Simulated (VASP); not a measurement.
Mg2ZnO3: single point with PBE

Crystal: Mg2ZnO3.

```
Mg Zn O
1.0
    -1.51461    2.13928    4.53699
     1.51461   -2.13928    4.53699
     1.51461    2.13928   -4.53699
Mg Zn O
2 1 3
Direct
  0.16560 0.16560 0.00000
  0.83440 0.83440 0.00000
  0.50000 0.50000 0.00000
  0.00000 0.50000 0.50000
  0.67102 0.17102 0.50000
  0.32898 0.82898 0.50000
```

```json
{"Program": "VASP 6.6.1", "Task": "single point", "Functional": "PBE", "Potentials or basis": "VASP PAW PBE potentials, release 64 (Mg, Zn, O)", "Cutoff": "520 eV", "k mesh": "6 × 6 × 6", "Occupations": "gaussian, width 0.1 eV", "Spin": "no spin polarisation"}
```

```json
{
  "Pressure": "-0.2 GPa",
  "Largest force": "0.062 eV/Å",
  "Band gap on the k mesh": "2.68 eV (least direct gap 3.29 eV)"
}
```

Forces in eV/Å, atoms in the order of the input:
```
Mg   0.000  0.000  0.002
Mg   0.000  0.000 -0.002
Zn   0.000  0.000  0.000
O    0.000  0.000  0.000
O    0.000  0.000  0.062
O    0.000  0.000 -0.062
```

Stress tensor (GPa, compression positive):
```
-0.11  0.00  0.00
 0.00 -0.23  0.00
 0.00  0.00 -0.17
```

Levels at points of the mesh, in eV from the valence-band top:
```tsv
k point	band 14	band 15	band 16	band 17	band 18	band 19	band 20	band 21
(0.00, 0.00, 0.00)	-0.69	-0.63	-0.63	-0.61	2.68	8.88	9.14	9.94
(0.50, 0.00, 0.00)	-1.32	-1.07	-0.38	0.00	6.17	6.61	6.98	10.95
(0.00, 0.50, 0.00)	-1.90	-1.85	-1.59	-0.67	5.88	8.47	9.28	9.57
(0.50, 0.50, 0.00)	-1.73	-1.55	-0.44	-0.14	6.57	8.13	8.93	10.24
(0.50, 0.50, 0.50)	-1.74	-1.01	-0.95	-0.03	4.94	6.49	8.17	9.55
```

It took 110 s on 1 thread of Oxide Virtual Turin-like Processor, with other jobs on the host, peak memory 0.24 GiB.

A k mesh can miss the band edges.
